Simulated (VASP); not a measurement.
A run of VASP 6.6.1 is set up as follows.

File INCAR:

```
  PREC = Accurate
  ENCUT = 400
  EDIFF = 1E-6
  ISMEAR = 0
  SIGMA = 0.01
  LREAL = F
  LASPH = T
  NELM = 120
  ALGO = Normal
  ISIF = 2
  LWAVE = F
  LCHARG = F
  LDIPOL = T
  IDIPOL = 3
  DIPOL = 0.5 0.5 0.290
  GGA = PE
  NBANDS = 20
  GGA_COMPAT = F
  NELMDL = -8
```

File KPOINTS:

```
regular mesh
0
Gamma
  6 6 1
```

Contents of POSCAR:

```
TeMoS
1.0
    3.3675646168      0.0000000000      0.0000000000
   -1.6837823084      2.9163965071      0.0000000000
    0.0000000000      0.0000000000     31.0533502432
Mo S Te
1 1 1
Direct
    0.3333333333      0.6666666667      0.2943250403
    0.6666666667      0.3333333333      0.3414879656
    0.6666666667      0.3333333333      0.2336583970
```

Potentials or basis: VASP PAW PBE potentials, release 64 (Mo_sv, S, Te).

Launch:

```sh
$ cat potpaw_PBE.64/Mo_sv/POTCAR potpaw_PBE.64/S/POTCAR potpaw_PBE.64/Te/POTCAR > POTCAR
$ mpirun -np 1 vasp_std > vasp.out
```

Question: Predict the largest force.

Answer: 0.271 eV/Å.

Question: What does it give for the band gap on the k mesh?

Answer: 0.97 eV (least direct gap 1.38 eV).

Forces in eV/Å, atoms in the order of the input:
```
Mo   0.000  0.000  0.135
S    0.000  0.000  0.136
Te   0.000  0.000 -0.271
```

Caveat: spin-orbit coupling is left out, which moves the levels of the heavy elements.

Cost: the PBE single point behind this (3 atoms in its input) took 60 s of wall time on one MPI rank of Intel Xeon (Emerald Rapids). The host was shared with other jobs.
